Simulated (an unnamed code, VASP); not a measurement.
## InSe in VASP and in the unnamed code

The input INCAR:

```
SYSTEM = InSe
PREC = Accurate ; ENCUT = 520
EDIFF = 1E-6 ; ISMEAR = 0
SIGMA = 0.018000000000000002 ; LREAL = .FALSE.
LASPH = .TRUE. ; NELM = 60
ALGO = Normal ; ISIF = 2
LWAVE = .FALSE. ; LCHARG = .TRUE.
GGA = PE ; LELF = .TRUE.
LVHAR = .TRUE. ; NBANDS = 27
```

The input KPOINTS:

```
regular mesh
0
G
  8 8 8
  0 0 0
```

POSCAR

```
InSe
1.0
    2.0000000000      1.1547005384      8.4400000000
   -2.0000000000      1.1547005384      8.4400000000
    0.0000000000     -2.3094010768      8.4400000000
In Se
2 2
Direct
    0.8886000000      0.8886000000      0.8886000000
    0.0000000000      0.0000000000      0.0000000000
    0.1719000000      0.1719000000      0.1719000000
    0.3835000000      0.3835000000      0.3835000000
```

The input input.yaml:

```yaml
crystal:
  lattice:
    - [2.0, 1.1547005384, 8.44]
    - [-2.0, 1.1547005384, 8.44]
    - [0.0, -2.3094010768, 8.44]
  atoms:
    - { symbol: In, position: [0.8886, 0.8886, 0.8886] }
    - { symbol: In, position: [0.0, 0.0, 0.0] }
    - { symbol: Se, position: [0.1719, 0.1719, 0.1719] }
    - { symbol: Se, position: [0.3835, 0.3835, 0.3835] }
hamiltonian:
  xc: pbe
  pseudopotentials: { kind: paw }
kpoints:
  mp_grid: { grid: [8, 8, 8] }
scf:
  occupations: { method: gaussian, width: 0.018 }
output:
  forces: true
  stress: true
  eigenvalues: true
```

Alike in both runs: task single point; functional PBE; k mesh 8 × 8 × 8; occupations gaussian, width 0.018 eV; no spin polarisation.

|  | VASP | unnamed code |
| --- | --- | --- |
| version | VASP 6.6.1 | unnamed code |
| potentials or method | VASP PAW PBE potentials, release 64 (In_d, Se) | unnamed-code PAW |
| plane-wave cutoff (eV) | 520 | 420 |
| valence electrons in the cell | 38 | 58 |

The unnamed code gave:

| Property | Result |
| --- | --- |
| gap on the k mesh at the Fermi level (eV) | 0.44 |
| least direct gap on the mesh (eV) | 0.44 |
| pressure (GPa) | 2.7 |
| traceless stress, the component that is largest in VASP (GPa) | -0.80 |
| rms of the force components (eV/Å) | 0.178 |

Task: What did VASP give for the same quantities?

Result: gap on the k mesh at the Fermi level (eV): 0.43; least direct gap on the mesh (eV): 0.43; pressure (GPa): 2.8; traceless stress, the component that is largest in VASP (GPa): -0.80; rms of the force components (eV/Å): 0.187.

Atom by atom the forces differ by 0.009 eV/Å (rms over components). VASP's potentials hold 38 valence electrons a cell and the unnamed code's 58, so a difference there can come from the potentials and not from the codes.

Time and hardware:

- unnamed code: 22 s of wall time on 2 threads of an Intel Xeon at 2.5 GHz (Skylake/Cascade Lake), started by `dft run input.yaml --threads 2 --pin off --max-ram 5632MiB --backend cpu --events-out ev --progress --plain --runs-dir out`.

Each run was timed once on a shared host, so it is rough. A time includes anything else that the run computed. The unnamed code was a development build.
